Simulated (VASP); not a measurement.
# MgRu4Br (F-43m) in VASP: settings compared, part 2 of 2

VASP 6.6.1. The steps go on from the part before.

## 4. Single point, LDA

Contents of INCAR:

```
SYSTEM = MgRu4Br
ALGO = Normal
EDIFF = 1E-6
ENCUT = 600
GGA_COMPAT = .FALSE.
ISIF = 2
ISMEAR = -1
LASPH = .TRUE.
LCHARG = .FALSE.
LREAL = .FALSE.
LWAVE = .FALSE.
NBANDS = 42
NELM = 120
PREC = Accurate
SIGMA = 0.1
```

Contents of KPOINTS:

```
k-points
0
G
  4 4 4
  0 0 0
```

Contents of POSCAR:

```
MgRu4Br
1.0
    0.0000000000      3.6262720000      3.6262720000
    3.6262720000      0.0000000000      3.6262720000
    3.6262720000      3.6262720000      0.0000000000
Ru Mg Br
4 1 1
Direct
    0.6250000000      0.6250000000      0.6250000000
    0.1250000000      0.6250000000      0.6250000000
    0.6250000000      0.6250000000      0.1250000000
    0.6250000000      0.1250000000      0.6250000000
    0.0000000000      0.0000000000      0.0000000000
    0.2500000000      0.2500000000      0.2500000000
```

Potentials or basis: VASP PAW LDA potentials, release 64 (Ru_pv, Mg, Br).

On the command line:

```console
$ cat potpaw_LDA.64/Ru_pv/POTCAR potpaw_LDA.64/Mg/POTCAR potpaw_LDA.64/Br/POTCAR > POTCAR
$ mpirun -np 1 vasp_std > vasp.out
```

OUTCAR:

```text
SYSTEM = MgRu4Br
   EDIFF = 1E-6
   ENCUT = 600
   ISIF = 2
   ISMEAR = -1
   LASPH = .TRUE.
   LREAL = .FALSE.
   NELM = 120
   PREC = Accurate

 ion  position               nearest neighbor table
   1  0.625  0.625  0.625-   2 2.56   3 2.56   4 2.56   3 2.56   4 2.56   2 2.56   6 3.01   5 3.01
                             6 3.01   5 3.01   6 3.01   5 3.01
   2  0.125  0.625  0.625-   1 2.56   3 2.56   4 2.56   1 2.56   3 2.56   4 2.56   5 3.01   6 3.01
                             5 3.01   5 3.01   6 3.01   6 3.01
   3  0.625  0.625  0.125-   1 2.56   1 2.56   2 2.56   4 2.56   4 2.56   2 2.56   6 3.01   5 3.01
                             6 3.01   5 3.01   6 3.01   5 3.01
   4  0.625  0.125  0.625-   1 2.56   3 2.56   1 2.56   2 2.56   3 2.56   2 2.56   5 3.01   6 3.01
                             5 3.01   6 3.01   6 3.01   5 3.01
   5  0.000  0.000  0.000-   1 3.01   3 3.01   4 3.01   1 3.01   2 3.01   3 3.01   1 3.01   2 3.01
                             4 3.01   2 3.01   3 3.01   4 3.01   6 3.14   6 3.14   6 3.14   6 3.14
   6  0.250  0.250  0.250-   2 3.01   3 3.01   4 3.01   1 3.01   2 3.01   4 3.01   1 3.01   2 3.01
                             3 3.01   1 3.01   3 3.01   4 3.01   5 3.14   5 3.14   5 3.14   5 3.14

  LATTYP: Found a face centered cubic cell.
 ALAT       =     7.2525440000

  Lattice vectors:

 A1 = (   0.0000000000,   3.6262720000,   3.6262720000)
 A2 = (   3.6262720000,   0.0000000000,   3.6262720000)
 A3 = (   3.6262720000,   3.6262720000,   0.0000000000)

Analysis of symmetry for initial positions (statically):
=====================================================================
 Subroutine PRICEL returns:
 Original cell was already a primitive cell.

 Routine SETGRP: Setting up the symmetry group for a
 face centered cubic supercell.

 Subroutine GETGRP returns: Found 24 space group operations
 (whereof 24 operations were pure point group operations)
 out of a pool of 48 trial point group operations.

The static configuration has the point symmetry T_d .

Analysis of symmetry for dynamics (positions and initial velocities):
=====================================================================
 Subroutine PRICEL returns:
[... 125 lines left out ...]
   GGA     = CA    functional components
   LHFCALC =     F    Hartree Fock is set to
   AEXX    =    0.0000 exact exchange contribution
   IVDW    =     0    specifies the selected vdW correction
   LEPSILON=     F    determine dielectric tensor
   LRPA    =     F    only Hartree local field effects (RPA)
 non-spin polarized calculation
  energy-cutoff  :      600.00
  volume of cell :       95.37
 maximum number of plane-waves:      3218
 NGX is ok and might be reduce to    42

 number of electron      64.9999994 magnetization

 Free energy of the ion-electron system (eV)
  ---------------------------------------------------
  ext. energy  EPLUGINS =         0.00000000
  ---------------------------------------------------
  free energy    TOTEN  =       -42.18080664 eV

  energy without entropy =      -41.80713287  energy(sigma->0) =      -41.99396975

 E-fermi :   9.2730     XC(G=0): -12.5054

 val. band max:        9.2486911297   @ k =   0.0000   0.0000   0.0000
 cond. band min:       9.2897824530   @ k =   0.5000   0.2500   0.0000
 fundamental gap:      0.0410913233
 Fermi energy:         9.2729792453

 k-point     1 :       0.0000    0.0000    0.0000
  band No.  band energies     occupation
      1     -34.3761      2.00000
      2     -33.5781      2.00000
      3     -33.5781      2.00000
      4     -33.5781      2.00000
      5     -33.2916      2.00000
      6     -33.2916      2.00000
[... 349 lines left out ...]
     41      14.2608      0.00000
     42      15.9485      0.00000

------------------------ aborting loop because EDIFF is reached ----------------------------------------

  FORCE on cell =-STRESS in cart. coord.  units (eV):
  Direction    XX          YY          ZZ          XY          YZ          ZX
  --------------------------------------------------------------------------------------
  -------------------------------------------------------------------------------------
  Total       -1.6535712     -1.6535712     -1.6535712     -0.0000000     -0.0000000     -0.0000000
  in kB      -27.7793674    -27.7793674    -27.7793674     -0.0000000     -0.0000000     -0.0000000
  external PRESSURE =     -27.7793674 kB  Pullay stress =       0.0000000 kB

 VOLUME and BASIS-vectors are now :
 -----------------------------------------------------------------------------
  energy-cutoff  :      600.00
  volume of cell :       95.37
      direct lattice vectors                 reciprocal lattice vectors
     0.000000000  3.626272000  3.626272000    -0.137882652  0.137882652  0.137882652
     3.626272000  0.000000000  3.626272000     0.137882652 -0.137882652  0.137882652
     3.626272000  3.626272000  0.000000000     0.137882652  0.137882652 -0.137882652

 POSITION                                       TOTAL-FORCE (eV/Angst)
 -----------------------------------------------------------------------------------
      4.53284      4.53284      4.53284        -0.146158     -0.146158     -0.146158
      4.53284      2.71970      2.71970        -0.146158      0.146158      0.146158
      2.71970      2.71970      4.53284         0.146158      0.146158     -0.146158
      2.71970      4.53284      2.71970         0.146158     -0.146158      0.146158
      0.00000      0.00000      0.00000        -0.000000     -0.000000     -0.000000
      1.81314      1.81314      1.81314        -0.000000     -0.000000     -0.000000
 -----------------------------------------------------------------------------------
    total drift:                               -0.000000     -0.000000      0.000000

  FREE ENERGIE OF THE ION-ELECTRON SYSTEM (eV)
  ---------------------------------------------------
  free  energy   TOTEN  =       -42.1808066377 eV

  energy  without entropy=      -41.8071328697  energy(sigma->0) =      -41.99396975
```

OSZICAR:

```text
N       E                     dE             d eps       ncg     rms          rms(c)
DAV:   1     0.781065346131E+03    0.78107E+03   -0.40799E+04   688   0.176E+03
DAV:   2    -0.153178527854E+02   -0.79638E+03   -0.76981E+03   732   0.507E+02
DAV:   3    -0.433628209381E+02   -0.28045E+02   -0.26785E+02   782   0.950E+01
DAV:   4    -0.438887400266E+02   -0.52592E+00   -0.52306E+00   722   0.115E+01
DAV:   5    -0.439017399752E+02   -0.13000E-01   -0.12997E-01   876   0.171E+00    0.278E+01
DAV:   6    -0.423782941024E+02    0.15234E+01   -0.31328E+00   702   0.107E+01    0.136E+01
DAV:   7    -0.422029184747E+02    0.17538E+00   -0.62777E-01   718   0.393E+00    0.685E+00
DAV:   8    -0.421845850645E+02    0.18333E-01   -0.60155E-02   784   0.109E+00    0.164E+00
DAV:   9    -0.421823250888E+02    0.22600E-02   -0.34278E-02   748   0.110E+00    0.452E-01
DAV:  10    -0.421808378770E+02    0.14872E-02   -0.44329E-03   714   0.355E-01    0.455E-01
DAV:  11    -0.421808088667E+02    0.29010E-04   -0.25785E-04   764   0.768E-02    0.544E-02
DAV:  12    -0.421808068174E+02    0.20493E-05   -0.11188E-05   668   0.162E-02    0.293E-02
DAV:  13    -0.421808066377E+02    0.17977E-06   -0.17162E-06   522   0.736E-03
   1 F= -.42180807E+02 E0= -.41993970E+02  d E =-.373674E+00
```

stdout:

```text
POSCAR found type information on POSCAR RuMgBr
 POSCAR found :  3 types and       6 ions
 scaLAPACK will be used
 LDA part: xc-table for (Slater(with rela. corr.)+CA(PZ))
 , standard interpolation
 POSCAR, INCAR and KPOINTS ok, starting setup
 FFT: planning ... GRIDC
 FFT: planning ... GRID_SOFT
 FFT: planning ... GRID
 WAVECAR not read
 entering main loop
```

Wall time 44 s (1 thread of Intel Xeon 8481C, shared host); peak memory 0.23 GiB.

What came out:

| Quantity | Value |
| --- | --- |
| Free energy | -42.1808 eV |
| Pressure | -2.8 GPa |
| Band gap on the k mesh | zero (an odd number of electrons rules out a gap without spin polarisation) |

Levels at points of the mesh, in eV from the Fermi level:
```csv
k point,band 28,band 29,band 30,band 31,band 32,band 33,band 34,band 35,band 36,band 37
"(0.00, 0.00, 0.00)",-0.03,-0.03,-0.02,-0.02,-0.02,0.17,0.17,2.77,2.77,2.77
"(0.50, 0.00, 0.00)",-1.79,-1.79,-0.62,-0.62,-0.14,-0.05,-0.05,-0.05,0.33,0.33
"(0.50, 0.50, 0.00)",-1.87,-1.76,-1.73,-1.73,-0.10,-0.10,0.13,0.16,0.59,0.59
```

Caveat: the k points lie up to 0.38 Å⁻¹ apart, too coarse for converged energies and pressures of a metal.

## 5. Single point, LDA

Contents of INCAR:

```
SYSTEM = MgRu4Br
PREC     = Accurate       ! precision mode
ENCUT    = 600            ! plane-wave cutoff, eV
EDIFF    = 1E-6           ! SCF threshold, eV
ISMEAR   = -1             ! smearing method
SIGMA    = 0.1            ! smearing width, eV
LREAL    = .FALSE.        ! projectors in reciprocal space
LASPH    = .TRUE.         ! aspherical terms in the spheres
NELM     = 120            ! most SCF steps
ALGO     = Normal         ! electronic algorithm
ISIF     = 2              ! what is computed and relaxed
LWAVE    = .FALSE.        ! write WAVECAR
LCHARG   = .TRUE.         ! write CHGCAR
GGA      = CA             ! functional
LELF     = .TRUE.         ! ELF
LVHAR    = .TRUE.       
NBANDS   = 42             ! bands
GGA_COMPAT= .FALSE.
```

Contents of KPOINTS:

```
Automatic mesh
0
G
  4 4 4
  0 0 0
```

POSCAR is that of step 4.

On the command line:

```console
$ cat potpaw_LDA.64/Ru_pv/POTCAR potpaw_LDA.64/Mg/POTCAR potpaw_LDA.64/Br/POTCAR > POTCAR
$ mpirun -np 1 vasp_std > vasp.out
```

It took 48 s on 1 thread of Intel Xeon 8481C, shared host; peak memory 0.23 GiB.

It converged, with:

```
Free energy            : -42.1808 eV
Pressure               : -2.8 GPa
Band gap on the k mesh : zero (an odd number of electrons rules out a gap without spin polarisation)
```

Levels at points of the mesh, in eV from the Fermi level:
```csv
k point,band 30,band 31,band 32,band 33,band 34,band 35
"(0.00, 0.00, 0.00)",-0.02,-0.02,-0.02,0.17,0.17,2.77
"(0.50, 0.00, 0.00)",-0.62,-0.62,-0.14,-0.05,-0.05,-0.05
"(0.50, 0.50, 0.00)",-1.73,-1.73,-0.10,-0.10,0.13,0.16
```

Caveat: the k points lie up to 0.38 Å⁻¹ apart, too coarse for converged energies and pressures of a metal.

The gap in the log of VASP goes by the Fermi energy; the results here count the filled bands.